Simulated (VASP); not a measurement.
Set up this calculation in VASP 6.6.1, as the native input.

- Task: single point
- Functional: LDA
- Potentials or basis: VASP PAW LDA potentials, release 64 (Ni)
- Cutoff: 600 eV
- k mesh: 10 × 10 × 10
- Occupations: fermi-dirac, width 0.1 eV
- Spin: no spin polarisation
- Dipole correction: no
- Further INCAR settings: ALGO = Normal; EDIFF = 1e-06; NBANDS = 11

The structure of Ni lies in POSCAR:

```
Ni
1.0
    0.0000000000      1.7104399105      1.7104399105
    1.7104399105      0.0000000000      1.7104399105
    1.7104399105      1.7104399105      0.0000000000
Ni
1
Direct
    0.0000000000      0.0000000000      0.0000000000
```

The input as run:

INCAR

```
SYSTEM = Ni
ALGO = Normal
EDIFF = 1E-6
ENCUT = 600
GGA = CA
GGA_COMPAT = .FALSE.
ISIF = 2
ISMEAR = -1
LASPH = .TRUE.
LCHARG = .FALSE.
LREAL = .FALSE.
LWAVE = .FALSE.
NBANDS = 11
NELM = 120
PREC = Accurate
SIGMA = 0.1
```

KPOINTS

```
k-points
0
G
  10 10 10
  0 0 0
```

Potentials or basis: VASP PAW LDA potentials, release 64 (Ni).

Launch:

```console
$ cat potpaw_LDA.64/Ni/POTCAR > POTCAR
$ mpirun -np 1 vasp_std > vasp.out
```

Results of the run:

```yaml
Pressure: -0.1 GPa
Band_gap_on_the_k_mesh: zero (band 5 reaches 10.34 eV, above the bottom of band 6 at 9.26 eV)
```

Caveat: the run has no spin polarisation.

Wall time 11 s on 1 thread of Intel Xeon 8259CL (shared host), peak memory 0.12 GiB.
